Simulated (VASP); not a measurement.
# SnGe2N2 (P-6m2) in VASP: notebook

SnGe2N2 is run at these levels: PBE; tasks: single point.

Everything below comes from runs of VASP 6.6.1. Logs are shortened: lines on timing, memory, paths and dates and some standing lists are left out, and cuts for length are marked.

### 1 The cell of the first run

It takes space group P-6m2 (No. 187, hexagonal). Conventional cell: a = 3.114 Å, b = 3.114 Å, c = 11.995 Å, α = 90.00°, β = 90.00°, γ = 120.00°. Within 4.1 Å of Sn (site symmetry -6m2) lie 6 Sn at 3.11 Å. Within 2.6 Å of Ge (site symmetry 3m) lie 3 N at 1.91 Å and 1 Ge at 2.56 Å. N (site symmetry 3m) has 3 Ge at 1.91 Å within 2.5 Å.

### 2 Single point, PBE

INCAR reads:

```
SYSTEM = SnGe2N2
ALGO = Normal
EDIFF = 1E-6
ENCUT = 600
GGA = PE
GGA_COMPAT = .False.
ISIF = 2
ISMEAR = 0
LASPH = .True.
LCHARG = .False.
LREAL = .False.
LWAVE = .False.
NBANDS = 34
NELM = 120
PREC = Accurate
SIGMA = 0.15
```

KPOINTS reads:

```
k-points
0
Gamma
  4 4 2
  0 0 0
```

POSCAR reads:

```
SnGe2N2
1.0
    3.1137027257      0.0000000000      0.0000000000
   -1.5568513628      2.6965456603      0.0000000000
    0.0000000000      0.0000000000     11.9946300919
Sn Ge N
1 2 2
Direct
    0.0000000000      0.0000000000      0.0000000000
    0.3333333333      0.6666666667      0.6065216318
    0.3333333333      0.6666666667      0.3934783682
    0.6666666667      0.3333333333      0.6593354888
    0.6666666667      0.3333333333      0.3406645112
```

Potentials or basis: VASP PAW PBE potentials, release 64 (Sn_d, Ge_d, N).

Command:

```bash
$ cat potpaw_PBE.64/Sn_d/POTCAR potpaw_PBE.64/Ge_d/POTCAR potpaw_PBE.64/N/POTCAR > POTCAR
$ mpirun -np 1 vasp_std > vasp.out
```

OUTCAR:

```text
SYSTEM = SnGe2N2
   EDIFF = 1E-6
   ENCUT = 600
   GGA = PE
   ISIF = 2
   ISMEAR = 0
   LASPH = .True.
   LREAL = .False.
   NELM = 120
   PREC = Accurate

 ion  position               nearest neighbor table
   1  0.000  0.000  0.000-
   2  0.333  0.667  0.607-   4 1.91   4 1.91   4 1.91   3 2.56
   3  0.333  0.667  0.393-   5 1.91   5 1.91   5 1.91   2 2.56
   4  0.667  0.333  0.659-   2 1.91   2 1.91   2 1.91
   5  0.667  0.333  0.341-   3 1.91   3 1.91   3 1.91

  LATTYP: Found a hexagonal cell.
 ALAT       =     3.1137027257
 C/A-ratio  =     3.8522078530

  Lattice vectors:

 A1 = (   3.1137027257,   0.0000000000,   0.0000000000)
 A2 = (  -1.5568513628,   2.6965456603,   0.0000000000)
 A3 = (   0.0000000000,   0.0000000000,  11.9946300919)

Analysis of symmetry for initial positions (statically):
=====================================================================
 Subroutine PRICEL returns:
 Original cell was already a primitive cell.

 Routine SETGRP: Setting up the symmetry group for a
 hexagonal supercell.

 Subroutine GETGRP returns: Found 12 space group operations
 (whereof 12 operations were pure point group operations)
 out of a pool of 24 trial point group operations.

The static configuration has the point symmetry D_3h.

Analysis of symmetry for dynamics (positions and initial velocities):
=====================================================================
 Subroutine PRICEL returns:
 Original cell was already a primitive cell.

 Routine SETGRP: Setting up the symmetry group for a
 hexagonal supercell.

 Subroutine GETGRP returns: Found 12 space group operations
 (whereof 12 operations were pure point group operations)
 out of a pool of 24 trial point group operations.

The dynamic configuration has the point symmetry D_3h.

 Subroutine INISYM returns: Found 12 space group operations
 (whereof 12 operations are pure point group operations),
 and found     1 'primitive' translations

----------------------------------------------------------------------------------------

                                     Primitive cell

  volume of cell :     100.7098

  direct lattice vectors                    reciprocal lattice vectors
     3.113702726  0.000000000  0.000000000     0.321161038  0.185422412  0.000000000
    -1.556851363  2.696545660  0.000000000     0.000000000  0.370844824  0.000000000
     0.000000000  0.000000000 11.994630092     0.000000000  0.000000000  0.083370641
[... 73 lines left out ...]
   EDIFF  = 0.1E-05   stopping-criterion for ELM
   LREAL  =      F    real-space projection
   EDIFFG = 0.1E-04   stopping-criterion for IOM
   NSW    =      0    number of steps for IOM
   IBRION =     -1    ionic relax: 0-MD 1-quasi-New 2-CG
   NFREE  =      0    steps in history (QN), initial steepest desc. (CG)
   ISIF   =      2    stress and relaxation
   ISYM   =      2    0-nonsym 1-usesym 2-fastsym
   POTIM  = 0.5000    time-step for ionic-motion
   TEBEG  =    0.0;   TEEND  =   0.0 temperature during run
   PSTRESS=    0.0 pullay stress
   NELECT =      52.0000    total number of electrons
   NUPDOWN=      -1.0000    fix difference up-down
   EMIN   =  10.00;   EMAX   =-10.00  energy-range for DOS
   EFERMI =   0.00;   METHOD = LEGACY
   ISMEAR =     0;   SIGMA  =   0.15  broadening in eV -4-tet -1-fermi 0-gaus
   EFERMI_NEDOS =   21; number of points for ismear=-14 and -15
   IALGO  =     38    algorithm
   IMIX   =      4    mixing-type and parameters
     AMIX     =   0.40;   BMIX     =  1.00
     AMIX_MAG =   1.60;   BMIX_MAG =  1.00
  volume/ion in A,a.u.               =      20.14       135.92
  Fermi-wavevector in a.u.,A,eV,Ry     =   1.313365  2.481899 23.469056  1.724927
  Thomas-Fermi vector in A             =   2.443693
   LORBIT       =      0    0 simple, 1 ext, 2 COOP (PROOUT), +10 PAW based schemes
   GGA     = PE    functional components
   LHFCALC =     F    Hartree Fock is set to
   AEXX    =    0.0000 exact exchange contribution
   IVDW    =     0    specifies the selected vdW correction
   LEPSILON=     F    determine dielectric tensor
   LRPA    =     F    only Hartree local field effects (RPA)
 non-spin polarized calculation
 Gauss-broadening in eV      SIGMA  =   0.15
  energy-cutoff  :      600.00
  volume of cell :      100.71
 maximum number of plane-waves:      3384
 NGX is ok and might be reduce to    28

 number of electron      52.0000011 magnetization

 Free energy of the ion-electron system (eV)
  ---------------------------------------------------
  ext. energy  EPLUGINS =         0.00000000
  ---------------------------------------------------
  free energy    TOTEN  =       -28.20229370 eV

  energy without entropy =      -28.19549281  energy(sigma->0) =      -28.19889325

 E-fermi :   4.5286     XC(G=0):  -9.3319

 val. band max:        4.3459240204   @ k =   0.2500   0.0000   0.5000
 cond. band min:       4.5912566059   @ k =   0.0000   0.0000   0.5000
 fundamental gap:      0.2453325856
 Fermi energy:         4.5285664760

 k-point     1 :       0.0000    0.0000    0.0000
  band No.  band energies     occupation
      1     -21.1898      2.00000
      2     -21.1364      2.00000
      3     -21.1364      2.00000
      4     -21.1233      2.00000
      5     -21.1233      2.00000
      6     -21.0442      2.00000
[... 285 lines left out ...]
     33      10.7975      0.00000
     34      10.8269      0.00000

------------------------ aborting loop because EDIFF is reached ----------------------------------------

  FORCE on cell =-STRESS in cart. coord.  units (eV):
  Direction    XX          YY          ZZ          XY          YZ          ZX
  --------------------------------------------------------------------------------------
  -------------------------------------------------------------------------------------
  Total       -0.0746770     -0.0746770      0.3448598     -0.0000000      0.0000000     -0.0000000
  in kB       -1.1880253     -1.1880253      5.4863225     -0.0000000      0.0000000     -0.0000000
  external PRESSURE =       1.0367573 kB  Pullay stress =       0.0000000 kB

 VOLUME and BASIS-vectors are now :
 -----------------------------------------------------------------------------
  energy-cutoff  :      600.00
  volume of cell :      100.71
      direct lattice vectors                 reciprocal lattice vectors
     3.113702726  0.000000000  0.000000000     0.321161038  0.185422412  0.000000000
    -1.556851363  2.696545660  0.000000000     0.000000000  0.370844824  0.000000000
     0.000000000  0.000000000 11.994630092     0.000000000  0.000000000  0.083370641

 POSITION                                       TOTAL-FORCE (eV/Angst)
 -----------------------------------------------------------------------------------
      0.00000      0.00000      0.00000        -0.000000      0.000000     -0.000000
     -0.00000      1.79770      7.27500         0.000000     -0.000000      0.072588
     -0.00000      1.79770      4.71963         0.000000      0.000000     -0.072588
      1.55685      0.89885      7.90849        -0.000000      0.000000     -0.023163
      1.55685      0.89885      4.08614        -0.000000      0.000000      0.023163
 -----------------------------------------------------------------------------------
    total drift:                                0.000003     -0.000001     -0.000000

  FREE ENERGIE OF THE ION-ELECTRON SYSTEM (eV)
  ---------------------------------------------------
  free  energy   TOTEN  =       -28.2022936999 eV

  energy  without entropy=      -28.1954928088  energy(sigma->0) =      -28.19889325
```

OSZICAR:

```text
N       E                     dE             d eps       ncg     rms          rms(c)
DAV:   1     0.553465216055E+03    0.55347E+03   -0.27700E+04   636   0.365E+03
DAV:   2     0.811795083144E+02   -0.47229E+03   -0.45355E+03   560   0.826E+02
DAV:   3    -0.245950662100E+02   -0.10577E+03   -0.10405E+03   648   0.235E+02
DAV:   4    -0.318767577088E+02   -0.72817E+01   -0.72303E+01   654   0.724E+01
DAV:   5    -0.320969649333E+02   -0.22021E+00   -0.21973E+00   680   0.122E+01    0.117E+01
DAV:   6    -0.281950516344E+02    0.39019E+01   -0.13647E+01   760   0.315E+01    0.460E+00
DAV:   7    -0.282332009141E+02   -0.38149E-01   -0.19076E+00   590   0.749E+00    0.292E+00
DAV:   8    -0.282095948173E+02    0.23606E-01   -0.23420E-01   858   0.352E+00    0.804E-01
DAV:   9    -0.282013102902E+02    0.82845E-02   -0.46545E-02   744   0.173E+00    0.188E-01
DAV:  10    -0.282022567192E+02   -0.94643E-03   -0.49601E-03   638   0.440E-01    0.787E-02
DAV:  11    -0.282022769483E+02   -0.20229E-04   -0.60179E-04   776   0.185E-01    0.172E-02
DAV:  12    -0.282022941130E+02   -0.17165E-04   -0.11700E-04   648   0.741E-02    0.158E-02
DAV:  13    -0.282022933401E+02    0.77282E-06   -0.10360E-05   748   0.293E-02    0.646E-03
DAV:  14    -0.282022936999E+02   -0.35971E-06   -0.20016E-06   528   0.993E-03
   1 F= -.28202294E+02 E0= -.28198893E+02  d E =-.680089E-02
```

Run time: 43 s. Hardware: 1 thread of Intel Xeon (Emerald Rapids), shared host; peak memory 0.26 GiB.

What came out:

- Free energy: -28.2023 eV
- Pressure: 0.1 GPa
- Largest force: 0.073 eV/Å
- Band gap on the k mesh: 0.25 eV (least direct gap 1.00 eV)

Forces in eV/Å, atoms in the order of the input:
```
Sn   0.000  0.000  0.000
Ge   0.000  0.000  0.073
Ge   0.000  0.000 -0.073
N    0.000  0.000 -0.023
N    0.000  0.000  0.023
```

Caveat: the k points lie up to 0.58 Å⁻¹ apart; spin-orbit coupling is left out, which moves the levels of the heavy elements. A k mesh can miss the band edges.

### 3 Single point, PBE

INCAR reads:

```
PREC = Accurate ; ENCUT = 600
EDIFF = 1E-6 ; ISMEAR = 0
SIGMA = 0.1 ; LREAL = F
LASPH = T ; NELM = 120
ALGO = Normal ; ISIF = 2
LWAVE = F ; LCHARG = F
GGA = PE ; NBANDS = 34
GGA_COMPAT = F
```

KPOINTS reads:

```
Automatic mesh
0
Gamma
  6 6 2
```

POSCAR is that of step 2.

Potentials or basis: VASP PAW PBE potentials, release 64 (Sn_d, Ge_d, N).

Command:

```bash
$ cat potpaw_PBE.64/Sn_d/POTCAR potpaw_PBE.64/Ge_d/POTCAR potpaw_PBE.64/N/POTCAR > POTCAR
$ mpirun -np 1 vasp_std > vasp.out
```

Run time: 62 s. Hardware: 1 thread of Intel Xeon 8481C, shared host; peak memory 0.28 GiB.

The run converged. Its results:

```
Free energy            : -28.4629 eV
Pressure               : -0.5 GPa
Largest force          : 0.064 eV/Å
Band gap on the k mesh : zero (bands 26 and 27 overlap by 1.69 eV)
```

Forces in eV/Å, atoms in the order of the input:
```
Sn   0.000  0.000  0.000
Ge   0.000  0.000 -0.020
Ge   0.000  0.000  0.020
N    0.000  0.000  0.064
N    0.000  0.000 -0.064
```

Stress tensor (GPa, compression positive):
```
-1.08  0.00  0.00
 0.00 -1.08  0.00
 0.00  0.00  0.56
```

Levels at points of the mesh, in eV from the Fermi level:
```
           k point  band 23  band 24  band 25  band 26  band 27  band 28  band 29  band 30
(0.00, 0.00, 0.00)    -3.42    -3.42    -2.20    -1.82    -0.05     2.29     4.56     5.40
(0.50, 0.00, 0.00)    -4.97    -3.74    -3.18    -2.89     0.46     1.54     1.99     3.29
(0.00, 0.00, 0.50)    -3.42    -3.42    -2.61    -1.30    -0.21     2.29     4.62     5.40
(0.50, 0.00, 0.50)    -4.97    -3.77    -3.14    -2.90     0.45     1.76     1.82     3.24
```

Caveat: the k points lie up to 0.39 Å⁻¹ apart, too coarse for converged energies and pressures of a metal; spin-orbit coupling is left out, which moves the levels of the heavy elements.

The gap in the log of VASP goes by the Fermi energy; the results here count the filled bands.